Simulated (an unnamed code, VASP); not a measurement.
# KMn4As3 in VASP and in the unnamed code

```
K Mn As
1.0
     4.03139    0.00000    0.00000
    -2.01570    3.49130    0.00000
    -2.01570    1.16376   10.92134
K Mn As
1 4 3
Cartesian
  0.0000 2.3275 5.4607
  -2.0157 3.4913 2.9576
  2.0157 1.1638 7.9637
  -2.0157 3.4913 9.8872
  2.0157 1.1638 1.0341
  -2.0157 3.4913 7.5043
  2.0157 1.1638 3.4171
  0.0000 0.0000 0.0000
```

Alike in both runs: task single point; functional r2SCAN; k mesh 5 × 5 × 5; no spin polarisation.

```csv
,VASP,unnamed code
version,VASP 6.6.1,unnamed code
potentials or method,"VASP PAW PBE potentials, release 64 (K_sv, Mn_pv, As)",PAW plane waves
plane-wave cutoff (eV),520,500
occupations,"fermi-dirac, width 0.1 eV",fermi-dirac
valence electrons in the cell,76,114
```

```csv
,VASP,unnamed code,unnamed code less VASP
gap on the k mesh at the Fermi level (eV),none,none,-
pressure (GPa),-10.5,-10.7,-0.17
"traceless stress, the component that is largest in VASP (GPa)",2.22,2.19,-0.038
rms of the force components (eV/Å),0.744,0.744,-0.0002
```

VASP's potentials were made for PBE, not for r2SCAN. Atom by atom the forces differ by 0.004 eV/Å (rms over components). A gap of «none» marks a metal or a gap that the smearing closes. VASP's potentials hold 76 valence electrons a cell and the unnamed code's 114, so a difference there can come from the potentials and not from the codes. The unnamed code's warnings: structure snapped to symmetry.

The k mesh is coarse, so the values compare programs but aren't converged.

How long it took:

|  | VASP | unnamed code |
| --- | --- | --- |
| wall time | not given | 19 s |
| run on | 1 core | 1 thread |
| processor | virtual AMD Turin | Intel Xeon 6975P-C (Granite Rapids) |
| launch command | `mpirun -np 1 vasp_std > vasp.out` | `dft run input.yaml --threads 1 --pin off --max-ram 2560MiB --backend cpu --events-out ev --progress --plain --runs-dir out` |

Each time is that of a single run on a host shared with other jobs, which can slow it. A run may also have computed things that aren't shown. The unnamed code was a development build. These times show the scale of the cost.
